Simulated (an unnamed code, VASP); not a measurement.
## One calculation of K3AsOs, two programs

```
K As Os
1.0
     9.37659    0.00000    0.00000
    -4.68830    8.12037    0.00000
     0.00000    0.00000    4.96572
K As Os
6 2 2
Direct
  0.19527 0.39053 0.25000
  0.80473 0.19527 0.75000
  0.80473 0.60947 0.75000
  0.19527 0.80473 0.25000
  0.60947 0.80473 0.25000
  0.39053 0.19527 0.75000
  0.00000 0.00000 0.50000
  0.00000 0.00000 0.00000
  0.33333 0.66667 0.75000
  0.66667 0.33333 0.25000
```

Alike in both runs: functional PBE; k mesh 3 × 3 × 4; occupations gaussian, width 0.1 eV; no spin polarisation.

The unnamed code relaxed the structure, and its values are those at the end. VASP's run is a single point on that final structure, the one shown.

|  | VASP | unnamed code |
| --- | --- | --- |
| version | VASP 6.6.1 | unnamed code |
| potentials or method | VASP PAW PBE potentials, release 64 (K_sv, As, Os) | scalar-relativistic, plane waves, PAW |
| plane-wave cutoff (eV) | 520 | 420 |
| valence electrons in the cell | 80 | 116 |

The unnamed code gave:

| Quantity | Value |
| --- | --- |
| gap on the k mesh at the Fermi level (eV) | none |
| pressure (GPa) | 0.1 |
| rms of the force components (eV/Å) | 0.012 |

Question: What did VASP give for the same quantities?

Answer: gap on the k mesh at the Fermi level (eV): none; pressure (GPa): 0.2; rms of the force components (eV/Å): 0.013.

A gap of «none» marks a metal or a gap that the smearing closes. VASP's potentials hold 80 valence electrons a cell and the unnamed code's 116, so a difference there can come from the potentials and not from the codes.

Spin-orbit coupling is off throughout.

Run times:

|  | unnamed code | VASP |
| --- | --- | --- |
| wall time | 181 s | not given |
| run on | 1 thread | 1 core |
| processor | virtual AMD Turin (Zen 5) | Intel Xeon Platinum 8375C (Ice Lake) |
| launch command | `dft run input.yaml --threads 1 --pin off --max-ram 2560MiB --backend cpu --events-out ev --progress --plain --runs-dir out` | `mpirun -np 1 vasp_std > vasp.out` |

Each time is that of a single run on a host shared with other jobs, which can slow it. The unnamed code's time covers its whole relaxation, of 12 steps. The unnamed code was a development build.
